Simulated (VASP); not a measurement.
# BeTe in VASP: a series of runs, part 2 of 2

VASP 6.6.1.

## (4) Single point, HSE06 (strain -1.0%)

File POSCAR:

```
BeTe
1.0
    0.0000000000      2.8003373911      2.8003373911
    2.8003373911      0.0000000000      2.8003373911
    2.8003373911      2.8003373911      0.0000000000
Be Te
1 1
Direct
    0.0000000000      0.0000000000      0.0000000000
    0.2500000000      0.2500000000      0.2500000000
```

File INCAR.step1:

```
  ALGO = Normal
  EDIFF = 1E-5
  ENCUT = 520
  GGA = PE
  ISIF = 2
  ISMEAR = 0
  LASPH = True
  LCHARG = False
  LREAL = False
  LWAVE = True
  NBANDS = 11
  NELM = 80
  PREC = Accurate
  SIGMA = 0.01
```

File INCAR.step2:

```
  ALGO = Normal
  EDIFF = 1E-7
  ENCUT = 520
  GGA = PE
  HFSCREEN = 0.2079
  ISIF = 2
  ISMEAR = 0
  ISTART = 1
  LASPH = True
  LCHARG = False
  LHFCALC = True
  LREAL = False
  LWAVE = False
  NBANDS = 11
  NELM = 80
  PREC = Accurate
  PRECFOCK = Normal
  SIGMA = 0.01
```

File KPOINTS:

```
k-points
0
Gamma
  6 6 6
```

Potentials or basis: VASP PAW PBE potentials, release 64 (Be, Te).

Launch:

```
> cat potpaw_PBE.64/Be/POTCAR potpaw_PBE.64/Te/POTCAR > POTCAR
> cp INCAR.step1 INCAR
> mpirun -np 1 vasp_std > vasp.out
> cp INCAR.step2 INCAR
> mpirun -np 1 vasp_std > vasp.out
```

OUTCAR:

```text
EDIFF = 1E-7
   ENCUT = 520
   GGA = PE
   HFSCREEN = 0.2079
   ISIF = 2
   ISMEAR = 0
   ISTART = 1
   LASPH = True
   LHFCALC = True
   LREAL = False
   NELM = 80
   PREC = Accurate
   PRECFOCK = Normal

 ion  position               nearest neighbor table
   1  0.000  0.000  0.000-   2 2.43   2 2.43   2 2.43   2 2.43
   2  0.250  0.250  0.250-   1 2.43   1 2.43   1 2.43   1 2.43

  LATTYP: Found a face centered cubic cell.
 ALAT       =     5.6006747822

  Lattice vectors:

 A1 = (   0.0000000000,   2.8003373911,   2.8003373911)
 A2 = (   2.8003373911,   0.0000000000,   2.8003373911)
 A3 = (   2.8003373911,   2.8003373911,   0.0000000000)

Analysis of symmetry for initial positions (statically):
=====================================================================
 Subroutine PRICEL returns:
 Original cell was already a primitive cell.

 Routine SETGRP: Setting up the symmetry group for a
 face centered cubic supercell.

 Subroutine GETGRP returns: Found 24 space group operations
 (whereof 24 operations were pure point group operations)
 out of a pool of 48 trial point group operations.

The static configuration has the point symmetry T_d .

Analysis of symmetry for dynamics (positions and initial velocities):
=====================================================================
 Subroutine PRICEL returns:
 Original cell was already a primitive cell.

 Routine SETGRP: Setting up the symmetry group for a
 face centered cubic supercell.

 Subroutine GETGRP returns: Found 24 space group operations
 (whereof 24 operations were pure point group operations)
 out of a pool of 48 trial point group operations.

The dynamic configuration has the point symmetry T_d .

 Subroutine INISYM returns: Found 24 space group operations
 (whereof 24 operations are pure point group operations),
 and found     1 'primitive' translations

----------------------------------------------------------------------------------------

                                     Primitive cell

  volume of cell :      43.9199

  direct lattice vectors                    reciprocal lattice vectors
     0.000000000  2.800337391  2.800337391    -0.178549914  0.178549914  0.178549914
     2.800337391  0.000000000  2.800337391     0.178549914 -0.178549914  0.178549914
     2.800337391  2.800337391  0.000000000     0.178549914  0.178549914 -0.178549914

  length of vectors
     3.960275118  3.960275118  3.960275118     0.309257523  0.309257523  0.309257523

  position of ions in fractional coordinates (direct lattice)
     0.000000000  0.000000000  0.000000000
     0.250000000  0.250000000  0.250000000

  ion indices of the primitive-cell ions
   primitive index   ion index
                 1           1
                 2           2

----------------------------------------------------------------------------------------

 KPOINTS: k-points

Automatic generation of k-mesh.
 Grid dimensions read from file:
 generate k-points for:    6    6    6

 Generating k-lattice:

  Cartesian coordinates                     Fractional coordinates (reciprocal lattice)
    -0.029758319  0.029758319  0.029758319     0.166666667  0.000000000  0.000000000
[... 38 lines left out ...]
   NGX,Y,Z   is equivalent  to a cutoff of  12.59, 12.59, 12.59 a.u.
   NGXF,Y,Z  is equivalent  to a cutoff of  25.19, 25.19, 25.19 a.u.
 SYSTEM =  unknown system
   PREC   = accura    normal or accurate (medium, high low for compatibility)
   ISTART =      1    job   : 0-new  1-cont  2-samecut
   ICHARG =      0    charge: 1-file 2-atom 10-const
   ISPIN  =      1    spin polarized calculation?
   LNONCOLLINEAR =      F non collinear calculations
   LSORBIT =      F    spin-orbit coupling
   LASPH  =      T    aspherical Exc in radial PAW
   ENCUT  =  520.0 eV  38.22 Ry    6.18 a.u.   7.36  7.36  7.36*2*pi/ulx,y,z
   NELM   =     80;   NELMIN=  2; NELMDL=  0     # of ELM steps
   EDIFF  = 0.1E-06   stopping-criterion for ELM
   LREAL  =      F    real-space projection
   EDIFFG = 0.1E-05   stopping-criterion for IOM
   NSW    =      0    number of steps for IOM
   IBRION =     -1    ionic relax: 0-MD 1-quasi-New 2-CG
   NFREE  =      0    steps in history (QN), initial steepest desc. (CG)
   ISIF   =      2    stress and relaxation
   ISYM   =      3    0-nonsym 1-usesym 2-fastsym
   POTIM  = 0.5000    time-step for ionic-motion
   TEBEG  =    0.0;   TEEND  =   0.0 temperature during run
   PSTRESS=    0.0 pullay stress
   NELECT =       8.0000    total number of electrons
   NUPDOWN=      -1.0000    fix difference up-down
   EMIN   =  10.00;   EMAX   =-10.00  energy-range for DOS
   EFERMI =   0.00;   METHOD = LEGACY
   ISMEAR =     0;   SIGMA  =   0.01  broadening in eV -4-tet -1-fermi 0-gaus
   EFERMI_NEDOS =   21; number of points for ismear=-14 and -15
   IALGO  =     38    algorithm
   IMIX   =      1    mixing-type and parameters
     AMIX     =   0.40;   BMIX     =  1.00
     AMIX_MAG =   1.60;   BMIX_MAG =  1.00
  volume/ion in A,a.u.               =      21.96       148.19
  Fermi-wavevector in a.u.,A,eV,Ry     =   0.928007  1.753678 11.717290  0.861197
  Thomas-Fermi vector in A             =   2.054137
   LORBIT       =      0    0 simple, 1 ext, 2 COOP (PROOUT), +10 PAW based schemes
   GGA     = PE    functional components
   LHFCALC =     T    Hartree Fock is set to
   PRECFOCK=normal    Normal, Fast or Accurate (Low or Medium for compatibility)
   ENCUT4O =  -1.0   cutoff for four orbital integrals eV
   NKREDX  =     1    reduce k-point grid by
   NKREDY  =     1    reduce k-point grid by
   NKREDZ  =     1    reduce k-point grid by
   AEXX    =    0.2500 exact exchange contribution
   HFSCREEN=    0.2079 screening length (either q_TF or 0.3 A-1)
   HFSCREENC=   0.2079 screening length for correlation (either q_TF or 0.3 A-1)
   ENCUTFOCK=  -1.0 apply spherical cutoff to Coloumb kernel
   IVDW    =     0    specifies the selected vdW correction
   LEPSILON=     F    determine dielectric tensor
   LRPA    =     F    only Hartree local field effects (RPA)
 non-spin polarized calculation
 Gauss-broadening in eV      SIGMA  =   0.01
  energy-cutoff  :      520.00
  volume of cell :       43.92
 maximum number of plane-waves:      1243
 NGX is ok and might be reduce to    30
  NGX = 24; NGY = 24; NGZ = 24

 number of electron       7.9999999 magnetization

 Free energy of the ion-electron system (eV)
  ---------------------------------------------------
  ext. energy  EPLUGINS =         0.00000000
  ---------------------------------------------------
  free energy    TOTEN  =        -8.75115411 eV

  energy without entropy =       -8.75115411  energy(sigma->0) =       -8.75115411

 E-fermi :   4.8810     XC(G=0):  -7.6181

 val. band max:        4.8082536503   @ k =   0.0000   0.0000   0.0000
 cond. band min:       7.4019536480   @ k =   0.5000   0.5000   0.0000
 fundamental gap:      2.5936999977
 Fermi energy:         4.8809937300

 k-point     1 :       0.0000    0.0000    0.0000
  band No.  band energies     occupation
      1      -8.7621      2.00000
      2       4.8082      2.00000
      3       4.8083      2.00000
      4       4.8083      2.00000
      5       9.2636      0.00000
      6       9.2636      0.00000
      7       9.2636      0.00000
      8       9.5226      0.00000
      9      14.2055      0.00000
     10      16.1347      0.00000
     11      16.1347      0.00000
[... 197 lines left out ...]
 k-point    16 :      -0.3333    0.5000    0.1667
  band No.  band energies     occupation
      1      -6.5909      2.00000
      2      -0.5713      2.00000
      3       1.0415      2.00000
      4       1.3935      2.00000
      5       9.2812      0.00000
      6       9.9088      0.00000
      7      13.2752      0.00000
      8      13.6108      0.00000
      9      17.1203      0.00000
     10      18.0291      0.00000
     11      19.0067      0.00000

------------------------ aborting loop because EDIFF is reached ----------------------------------------

  FORCE on cell =-STRESS in cart. coord.  units (eV):
  Direction    XX          YY          ZZ          XY          YZ          ZX
  --------------------------------------------------------------------------------------
  -------------------------------------------------------------------------------------
  Total        0.2479466      0.2479466      0.2479466      0.0000000      0.0000000      0.0000000
  in kB        9.0449827      9.0449827      9.0449827      0.0000000      0.0000000      0.0000000
  external PRESSURE =       9.0449827 kB  Pullay stress =       0.0000000 kB

 VOLUME and BASIS-vectors are now :
 -----------------------------------------------------------------------------
  energy-cutoff  :      520.00
  volume of cell :       43.92
      direct lattice vectors                 reciprocal lattice vectors
     0.000000000  2.800337391  2.800337391    -0.178549914  0.178549914  0.178549914
     2.800337391  0.000000000  2.800337391     0.178549914 -0.178549914  0.178549914
     2.800337391  2.800337391  0.000000000     0.178549914  0.178549914 -0.178549914

 POSITION                                       TOTAL-FORCE (eV/Angst)
 -----------------------------------------------------------------------------------
      0.00000      0.00000      0.00000         0.000000     -0.000000      0.000000
      1.40017      1.40017      1.40017        -0.000000      0.000000     -0.000000
 -----------------------------------------------------------------------------------
    total drift:                                0.000000      0.000000      0.000000

  FREE ENERGIE OF THE ION-ELECTRON SYSTEM (eV)
  ---------------------------------------------------
  free  energy   TOTEN  =        -8.7511541057 eV

  energy  without entropy=       -8.7511541057  energy(sigma->0) =       -8.75115411
```

Run time: 8 min. Hardware: 1 thread of Intel Xeon 6975P-C (Granite Rapids), shared host; peak memory 0.29 GiB.

What came out:

```
Free energy            : -8.7512 eV
Pressure               : 0.9 GPa
Band gap on the k mesh : 2.59 eV (least direct gap 4.46 eV)
```

Caveat: the cell differs from its parent crystal (strain -1.0%); the PAW data sets were made with another functional, which shifts forces and pressure a little; spin-orbit coupling is left out, which moves the levels of the heavy elements.

## (5) Summary

```tsv
level	cell	k mesh	smearing	grid for exact exchange (PRECFOCK)	share of exact exchange	screening parameter	gap on the mesh (eV)	pressure (GPa)
PBE	a = 3.999 Å, angles 59.7°, 2 atoms, epitaxial 111 strain -0.5%	8 × 8 × 8	fermi-dirac 0.02 eV	-	-	-	1.97	0.8
r2SCAN	a = 3.999 Å, angles 59.7°, 2 atoms, epitaxial 111 strain -0.5%	8 × 8 × 8	gaussian 0.01 eV	-	-	-	2.33	0.7
HSE06	a = 3.960 Å, angles 60.0°, 2 atoms, strain -1.0%	6 × 6 × 6	gaussian 0.01 eV	Normal	0.25	0.2079 1/Å	2.59	0.9
```

Alike in all rows: task single point; potentials or basis VASP PAW PBE potentials, release 64 (Be, Te); no spin polarisation; cutoff (eV) 520.

Caveats: spin-orbit coupling is left out, which moves the levels of the heavy elements; the PAW data sets were made with another functional, which shifts forces and pressure a little (at least some runs).

Total energies depend on the potentials used, so only differences within one code and one set of settings carry meaning.
